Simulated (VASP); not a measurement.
# ZrS (R-3m) in VASP: notebook

The runs below take ZrS through single point, with PBEsol.

All numbers are computed with VASP 6.6.1; they aren't measurements. Logs are shortened: lines on timing, memory, paths and dates and some standing lists are left out, and cuts for length are marked.

## (1) The cell of the first run

Symmetry: R-3m, No. 166, trigonal system. Conventional cell: a = 3.378 Å, b = 3.378 Å, c = 8.792 Å, α = 90.00°, β = 90.00°, γ = 120.00°. Within 3.2 Å of Zr (site symmetry -3m) lie 6 S at 2.44 Å. Within 3.2 Å of S (site symmetry -3m) lie 6 Zr at 2.44 Å.

## (2) Single point, PBEsol (14.48 Å³/atom)

Contents of INCAR:

```
SYSTEM = ZrS
PREC     = Accurate       ! precision mode
ENCUT    = 520            ! plane-wave cutoff, eV
EDIFF    = 1E-7           ! SCF threshold, eV
ISMEAR   = 0              ! smearing method
SIGMA    = 0.15           ! smearing width, eV
LREAL    = .False.        ! projectors in reciprocal space
LASPH    = .True.         ! aspherical terms in the spheres
NELM     = 80             ! most SCF steps
ALGO     = Normal         ! electronic algorithm
ISIF     = 2              ! what is computed and relaxed
LWAVE    = .False.        ! write WAVECAR
LCHARG   = .False.        ! write CHGCAR
GGA      = PS             ! functional
NBANDS   = 16             ! bands
```

Contents of KPOINTS:

```
Automatic mesh
0
Gamma
  16 16 16
  0 0 0
```

Contents of POSCAR:

```
ZrS
1.0
    0.0995302954      2.4882573854      2.4882573854
    2.4882573854      0.0995302954      2.4882573854
    2.4882573854      2.4882573854      0.0995302954
Zr S
1 1
Direct
    0.0000000000      0.0000000000      0.0000000000
    0.5000000000      0.5000000000      0.5000000000
```

Potentials or basis: VASP PAW PBE potentials, release 64 (Zr_sv, S).

On the command line:

```sh
$ cat potpaw_PBE.64/Zr_sv/POTCAR potpaw_PBE.64/S/POTCAR > POTCAR
$ mpirun -np 1 vasp_std > vasp.out
```

OUTCAR:

```text
SYSTEM = ZrS
   PREC = Accurate
   ENCUT = 520
   EDIFF = 1E-7
   ISMEAR = 0
   LREAL = .False.
   LASPH = .True.
   NELM = 80
   ISIF = 2
   GGA = PS

 ion  position               nearest neighbor table
   1  0.000  0.000  0.000-   2 2.44   2 2.44   2 2.44   2 2.44   2 2.44   2 2.44
   2  0.500  0.500  0.500-   1 2.44   1 2.44   1 2.44   1 2.44   1 2.44   1 2.44

  LATTYP: Found a trigonal (rhomboedric) cell.
 ALAT       =     3.5203346306
 COS(alpha) =     0.5395683453

  Lattice vectors:

 A1 = (   0.0995302954,   2.4882573854,   2.4882573854)
 A2 = (   2.4882573854,   0.0995302954,   2.4882573854)
 A3 = (   2.4882573854,   2.4882573854,   0.0995302954)

Analysis of symmetry for initial positions (statically):
=====================================================================
 Subroutine PRICEL returns:
 Original cell was already a primitive cell.

 Routine SETGRP: Setting up the symmetry group for a
 trigonal (rhombohedral) supercell.

 Subroutine GETGRP returns: Found 12 space group operations
 (whereof 12 operations were pure point group operations)
 out of a pool of 12 trial point group operations.

The static configuration has the point symmetry D_3d.

Analysis of symmetry for dynamics (positions and initial velocities):
=====================================================================
 Subroutine PRICEL returns:
 Original cell was already a primitive cell.

 Routine SETGRP: Setting up the symmetry group for a
 trigonal (rhombohedral) supercell.

 Subroutine GETGRP returns: Found 12 space group operations
 (whereof 12 operations were pure point group operations)
 out of a pool of 12 trial point group operations.

The dynamic configuration has the point symmetry D_3d.

 Subroutine INISYM returns: Found 12 space group operations
 (whereof 12 operations are pure point group operations),
 and found     1 'primitive' translations

----------------------------------------------------------------------------------------

                                     Primitive cell

  volume of cell :      28.9640

  direct lattice vectors                    reciprocal lattice vectors
     0.099530295  2.488257385  2.488257385    -0.213420748  0.205212257  0.205212257
     2.488257385  0.099530295  2.488257385     0.205212257 -0.213420748  0.205212257
     2.488257385  2.488257385  0.099530295     0.205212257  0.205212257 -0.213420748

  length of vectors
     3.520334631  3.520334631  3.520334631     0.360239582  0.360239582  0.360239582

  position of ions in fractional coordinates (direct lattice)
     0.000000000  0.000000000  0.000000000
     0.500000000  0.500000000  0.500000000

  ion indices of the primitive-cell ions
   primitive index   ion index
                 1           1
                 2           2

----------------------------------------------------------------------------------------

 KPOINTS: Automatic mesh

Automatic generation of k-mesh.
 Grid dimensions read from file:
 generate k-points for:   16   16   16

 Generating k-lattice:

  Cartesian coordinates                     Fractional coordinates (reciprocal lattice)
    -0.013338797  0.012825766  0.012825766     0.062500000  0.000000000  0.000000000
     0.012825766 -0.013338797  0.012825766     0.000000000  0.062500000  0.000000000
     0.012825766  0.012825766 -0.013338797     0.000000000  0.000000000  0.062500000

  Length of vectors
     0.022514974  0.022514974  0.022514974

  Shift w.r.t. Gamma in fractional coordinates (k-lattice)
     0.000000000  0.000000000  0.000000000

 Subroutine IBZKPT returns following result:
 ===========================================

 Found    417 irreducible k-points:

 Following reciprocal coordinates:
            Coordinates               Weight
  0.000000  0.000000  0.000000      1.000000
  0.062500  0.000000  0.000000      6.000000
  0.125000  0.000000  0.000000      6.000000
  0.187500  0.000000  0.000000      6.000000
  0.250000  0.000000  0.000000      6.000000
  0.312500  0.000000 -0.000000      6.000000
[... 16 lines left out ...]
 -0.125000  0.062500 -0.000000     12.000000
 -0.062500  0.062500  0.000000      6.000000
 [... further k-points ...]
   k-points           NKPTS =    417   k-points in BZ     NKDIM =    417   number of bands    NBANDS=     16
   number of dos      NEDOS =    301   number of ions     NIONS =      2
   total plane-waves  NPLWV =  21952
   dimension x,y,z NGX =    28 NGY =   28 NGZ =   28
   dimension x,y,z NGXF=    56 NGYF=   56 NGZF=   56
   ions per type =               1   1
   NGX,Y,Z   is equivalent  to a cutoff of  13.22, 13.22, 13.22 a.u.
   NGXF,Y,Z  is equivalent  to a cutoff of  26.45, 26.45, 26.45 a.u.
 SYSTEM =  ZrS
   PREC   = accura    normal or accurate (medium, high low for compatibility)
   ISTART =      0    job   : 0-new  1-cont  2-samecut
   ICHARG =      2    charge: 1-file 2-atom 10-const
   ISPIN  =      1    spin polarized calculation?
   LNONCOLLINEAR =      F non collinear calculations
   LSORBIT =      F    spin-orbit coupling
   LASPH  =      T    aspherical Exc in radial PAW
   ENCUT  =  520.0 eV  38.22 Ry    6.18 a.u.   6.55  6.55  6.55*2*pi/ulx,y,z
   NELM   =     80;   NELMIN=  2; NELMDL= -5     # of ELM steps
   EDIFF  = 0.1E-06   stopping-criterion for ELM
   LREAL  =      F    real-space projection
   EDIFFG = 0.1E-05   stopping-criterion for IOM
   NSW    =      0    number of steps for IOM
   IBRION =     -1    ionic relax: 0-MD 1-quasi-New 2-CG
   NFREE  =      0    steps in history (QN), initial steepest desc. (CG)
   ISIF   =      2    stress and relaxation
   ISYM   =      2    0-nonsym 1-usesym 2-fastsym
   POTIM  = 0.5000    time-step for ionic-motion
   TEBEG  =    0.0;   TEEND  =   0.0 temperature during run
   PSTRESS=    0.0 pullay stress
   NELECT =      18.0000    total number of electrons
   NUPDOWN=      -1.0000    fix difference up-down
   EMIN   =  10.00;   EMAX   =-10.00  energy-range for DOS
   EFERMI =   0.00;   METHOD = LEGACY
   ISMEAR =     0;   SIGMA  =   0.15  broadening in eV -4-tet -1-fermi 0-gaus
   EFERMI_NEDOS =   21; number of points for ismear=-14 and -15
   IALGO  =     38    algorithm
   IMIX   =      4    mixing-type and parameters
     AMIX     =   0.40;   BMIX     =  1.00
     AMIX_MAG =   1.60;   BMIX_MAG =  1.00
  volume/ion in A,a.u.               =      14.48        97.73
  Fermi-wavevector in a.u.,A,eV,Ry     =   1.397053  2.640047 26.555260  1.951757
  Thomas-Fermi vector in A             =   2.520347
   LORBIT       =      0    0 simple, 1 ext, 2 COOP (PROOUT), +10 PAW based schemes
   GGA     = PS    functional components
   LHFCALC =     F    Hartree Fock is set to
   AEXX    =    0.0000 exact exchange contribution
   IVDW    =     0    specifies the selected vdW correction
   LEPSILON=     F    determine dielectric tensor
   LRPA    =     F    only Hartree local field effects (RPA)
 non-spin polarized calculation
 Gauss-broadening in eV      SIGMA  =   0.15
  energy-cutoff  :      520.00
  volume of cell :       28.96
 maximum number of plane-waves:       793
 NGX is ok and might be reduce to    28

 number of electron      18.0000000 magnetization

 Free energy of the ion-electron system (eV)
  ---------------------------------------------------
  ext. energy  EPLUGINS =         0.00000000
  ---------------------------------------------------
  free energy    TOTEN  =       -15.93786300 eV

  energy without entropy =      -15.92695711  energy(sigma->0) =      -15.93241006

 E-fermi :  13.5330     XC(G=0): -12.5619

 val. band max:       13.5261637038   @ k =   0.3750   0.2500   0.2500
 cond. band min:      13.5341324375   @ k =  -0.3125   0.4375   0.2500
 fundamental gap:      0.0079687337
 Fermi energy:        13.5329782120

 k-point     1 :       0.0000    0.0000    0.0000
  band No.  band energies     occupation
      1     -35.8220      2.00000
      2     -13.9011      2.00000
      3     -13.7649      2.00000
      4     -13.7649      2.00000
      5      -3.2564      2.00000
      6       9.8462      2.00000
[... 8 lines left out ...]
     15      20.7584      0.00000
     16      28.1066      0.00000

 k-point     2 :       0.0625    0.0000    0.0000
  band No.  band energies     occupation
      1     -35.8187      2.00000
      2     -13.9063      2.00000
      3     -13.7992      2.00000
      4     -13.7687      2.00000
      5      -3.1726      2.00000
      6       9.4911      2.00000
[... 8 lines left out ...]
     15      21.0185      0.00000
     16      27.6624      0.00000

 k-point     3 :       0.1250    0.0000    0.0000
  band No.  band energies     occupation
      1     -35.8093      2.00000
      2     -13.9448      2.00000
      3     -13.8712      2.00000
      4     -13.7794      2.00000
      5      -2.9311      2.00000
      6       8.8028      2.00000
[... 8 lines left out ...]
     15      21.7311      0.00000
     16      26.5630      0.00000

 k-point     4 :       0.1875    0.0000    0.0000
  band No.  band energies     occupation
      1     -35.7951      2.00000
      2     -14.0777      2.00000
      3     -13.8985      2.00000
      4     -13.7954      2.00000
      5      -2.5593      2.00000
      6       7.8397      2.00000
[... 8 lines left out ...]
     15      22.6217      0.00000
     16      25.4190      0.00000
[... 324 lines left out ...]
 k-point    22 :      -0.1875    0.0625   -0.0000
  band No.  band energies     occupation
      1     -35.7868      2.00000
      2     -14.1404      2.00000
      3     -13.9104      2.00000
      4     -13.8172      2.00000
      5      -2.3629      2.00000
      6       7.2664      2.00000
[... 8 lines left out ...]
     15      23.0261      0.00000
     16      25.1231      0.00000

 k-point    23 :      -0.1250    0.0625   -0.0000
  band No.  band energies     occupation
      1     -35.8019      2.00000
      2     -13.9841      2.00000
      3     -13.9034      2.00000
      4     -13.7974      2.00000
      5      -2.7561      2.00000
      6       8.2035      2.00000
[... 8 lines left out ...]
     15      22.2523      0.00000
     16      26.1926      0.00000

 k-point    24 :      -0.0625    0.0625    0.0000
  band No.  band energies     occupation
      1     -35.8131      2.00000
      2     -13.9042      2.00000
      3     -13.8605      2.00000
      4     -13.7805      2.00000
      5      -3.0366      2.00000
      6       9.0125      2.00000
[... 8 lines left out ...]
     15      21.4512      0.00000
     16      27.2221      0.00000

 [... further k-points ...]

------------------------ aborting loop because EDIFF is reached ----------------------------------------

  FORCE on cell =-STRESS in cart. coord.  units (eV):
  Direction    XX          YY          ZZ          XY          YZ          ZX
  --------------------------------------------------------------------------------------
  -------------------------------------------------------------------------------------
  Total        6.8717484      6.8717484      6.8717484     -0.2570270     -0.2570270     -0.2570270
  in kB      380.1187527    380.1187527    380.1187527    -14.2177493    -14.2177493    -14.2177493
  external PRESSURE =     380.1187527 kB  Pullay stress =       0.0000000 kB

 VOLUME and BASIS-vectors are now :
 -----------------------------------------------------------------------------
  energy-cutoff  :      520.00
  volume of cell :       28.96
      direct lattice vectors                 reciprocal lattice vectors
     0.099530295  2.488257385  2.488257385    -0.213420748  0.205212257  0.205212257
     2.488257385  0.099530295  2.488257385     0.205212257 -0.213420748  0.205212257
     2.488257385  2.488257385  0.099530295     0.205212257  0.205212257 -0.213420748

 POSITION                                       TOTAL-FORCE (eV/Angst)
 -----------------------------------------------------------------------------------
      0.00000      0.00000      0.00000        -0.000000      0.000000     -0.000000
      2.53802      2.53802      2.53802         0.000000     -0.000000      0.000000
 -----------------------------------------------------------------------------------
    total drift:                               -0.000000      0.000000      0.000000

  FREE ENERGIE OF THE ION-ELECTRON SYSTEM (eV)
  ---------------------------------------------------
  free  energy   TOTEN  =       -15.9378630043 eV

  energy  without entropy=      -15.9269571136  energy(sigma->0) =      -15.93241006
```

Wall time 3.6 min (1 thread of Intel Xeon Platinum 8259CL at 2.50GHz (Skylake/Cascade Lake), shared host); peak memory 0.31 GiB.

Results:

```yaml
Free_energy: -15.9379 eV
Pressure: 38.0 GPa
Band_gap_on_the_k_mesh: zero (bands 9 and 10 overlap by 3.49 eV)
```

Caveat: the cell stands under pressure; the PAW data sets were made with another functional, which shifts forces and pressure a little.

## (3) Single point, PBEsol (14.48 Å³/atom)

Contents of INCAR:

```
  PREC = Accurate
  ENCUT = 520
  EDIFF = 1E-6
  ISMEAR = 0
  SIGMA = 0.15
  LREAL = False
  LASPH = True
  NELM = 60
  ALGO = Normal
  ISIF = 2
  LWAVE = False
  LCHARG = False
  GGA = PS
  NBANDS = 16
```

Contents of KPOINTS:

```
regular mesh
0
Gamma
  16 16 16
```

Contents of POSCAR:

```
ZrS
1.0
   -0.0976685992      2.3896471700      2.3896471700
    2.3896471700     -0.0976685992      2.3896471700
    2.3896471700      2.3896471700     -0.0976685992
Zr S
1 1
Direct
    0.0000000000      0.0000000000      0.0000000000
    0.5000000000      0.5000000000      0.5000000000
```

Potentials or basis: VASP PAW PBE potentials, release 64 (Zr_sv, S).

On the command line:

```sh
$ cat potpaw_PBE.64/Zr_sv/POTCAR potpaw_PBE.64/S/POTCAR > POTCAR
$ mpirun -np 1 vasp_std > vasp.out
```

Run time: 3.2 min. Hardware: 1 thread of Intel Xeon Platinum 8259CL at 2.50GHz (Skylake/Cascade Lake), shared host; peak memory 0.31 GiB.

It converged, with:

```
Free energy            : -15.9380 eV
Pressure               : 38.0 GPa
Band gap on the k mesh : zero (bands 9 and 10 overlap by 4.11 eV)
```

Stress tensor (GPa, compression positive):
```
37.99  1.36  1.36
 1.36 37.99  1.36
 1.36  1.36 37.99
```

Levels at points of the mesh, in eV from the Fermi level:
| k point | band 5 | band 6 | band 7 | band 8 | band 9 | band 10 | band 11 | band 12 | band 13 | band 14 |
| --- | --- | --- | --- | --- | --- | --- | --- | --- | --- | --- |
| (0.00, 0.00, 0.00) | -16.80 | -3.54 | -3.54 | -3.19 | -2.18 | -2.18 | -1.33 | -0.91 | -0.91 | 4.02 |
| (0.50, 0.00, 0.00) | -14.25 | -9.12 | -6.95 | -6.45 | 1.61 | 1.87 | 2.20 | 3.11 | 5.96 | 6.92 |
| (0.50, 0.50, 0.00) | -15.81 | -6.41 | -4.59 | -4.59 | -4.21 | 0.62 | 2.98 | 3.40 | 4.30 | 5.43 |
| (0.50, 0.50, 0.50) | -14.08 | -9.16 | -7.20 | -7.20 | 1.93 | 2.36 | 2.36 | 2.98 | 6.31 | 6.31 |

Caveat: the cell stands under pressure; the PAW data sets were made with another functional, which shifts forces and pressure a little.
